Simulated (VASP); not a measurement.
A run of VASP 6.6.1:

The input INCAR:

```
ALGO = Normal
EDIFF = 1E-6
ENCUT = 520
GGA = PE
ISIF = 2
ISMEAR = 0
ISPIN = 2
LASPH = True
LCHARG = False
LORBIT = 11
LREAL = Auto
LUSENCCL = False
LWAVE = False
MAGMOM = 0 0 0 0 0 0 0 0 0 0.1 0 0.1 0 0.1 0 0 0 0 0.1 0.1 0 0 0.1 0 0 0 0 0 0 0 0 0 0.1 0.1 0 0.1 0.1
NBANDS = 190
NELM = 150
PREC = Accurate
SIGMA = 0.01
```

The input KPOINTS:

```
Automatic mesh
0
Gamma
  2 2 2
  0.5 0.5 0.5
```

Contents of POSCAR:

```
Ga18HN18
1.0
   -0.0000000001      5.5743817708     -5.2431684095
    4.8275562239     -2.7871908853     -5.2431684095
   -4.8275562239     -2.7871908854     -5.2431684095
Ga N H
18 18 1
Direct
    0.9449431060      0.2791260533      0.2798797070
    0.2790441317      0.9449753194      0.2799252964
    0.9442337181      0.6096549856      0.9449544318
    0.6100540970      0.6099835908      0.2799785067
    0.2790820734      0.2791338561      0.9457682744
    0.9443183405      0.9442627698      0.6104883522
    0.6098054621      0.9442199644      0.9450258304
    0.2790905310      0.6100771840      0.6108604763
    0.6101084918      0.2791502412      0.6108667306
    0.8901301581      0.8901097230      0.2209259136
    0.2227345743      0.5553594407      0.2235570353
    0.8900441166      0.2204103182      0.8908002608
    0.5554249719      0.2227528387      0.2234815120
    0.2202742144      0.8901218430      0.8908446700
    0.8891547428      0.5559729342      0.5566214172
    0.5559551101      0.5559420379      0.8898722470
    0.2227278214      0.2228577829      0.5562273683
    0.5559407894      0.8891379204      0.5566511088
    0.8177080412      0.1555049799      0.1562112634
    0.1555766602      0.8177233910      0.1562193339
    0.8189956833      0.4845181251      0.8196774102
    0.4853271675      0.4853525575      0.1530592928
    0.1555132352      0.1553972640      0.8185467655
    0.8190130513      0.8190739807      0.4851304453
    0.4844480592      0.8190558810      0.8197638077
    0.1523511900      0.4853936843      0.4861447028
    0.4853216427      0.1523145482      0.4861025196
    0.0970618791      0.0970899347      0.4313688936
    0.4307877178      0.7634148287      0.4315707173
    0.0970170585      0.4305816425      0.0978087241
    0.7633368057      0.4307719517      0.4315382835
    0.4306293989      0.0969984407      0.0978264943
    0.0973948258      0.7611498328      0.7618941849
    0.7610037416      0.7610831234      0.0980783316
    0.4307630111      0.4307914633      0.7641592935
    0.7610633381      0.0972539180      0.7619441985
    0.9454829597      0.9455865995      0.9467831494
```

Potentials or basis: VASP PAW PBE potentials, release 64 (Ga_d, N, H).

Run with:

```sh
$ cat potpaw_PBE.64/Ga_d/POTCAR potpaw_PBE.64/N/POTCAR potpaw_PBE.64/H/POTCAR > POTCAR
$ mpirun -np 1 vasp_std > vasp.out
```

Hardware: 1 × NVIDIA H100 80GB with 1 thread of AMD EPYC 7R13 Processor (Zen 3) (shared host).

Problem. Estimate the wall time of this run.

Solution. Run time: 4.7 min on 1 × NVIDIA H100 80GB with 1 thread of AMD EPYC 7R13 Processor (Zen 3) (shared host), peak memory 1.7 GiB. Counts: scf iterations 19, k points 4.
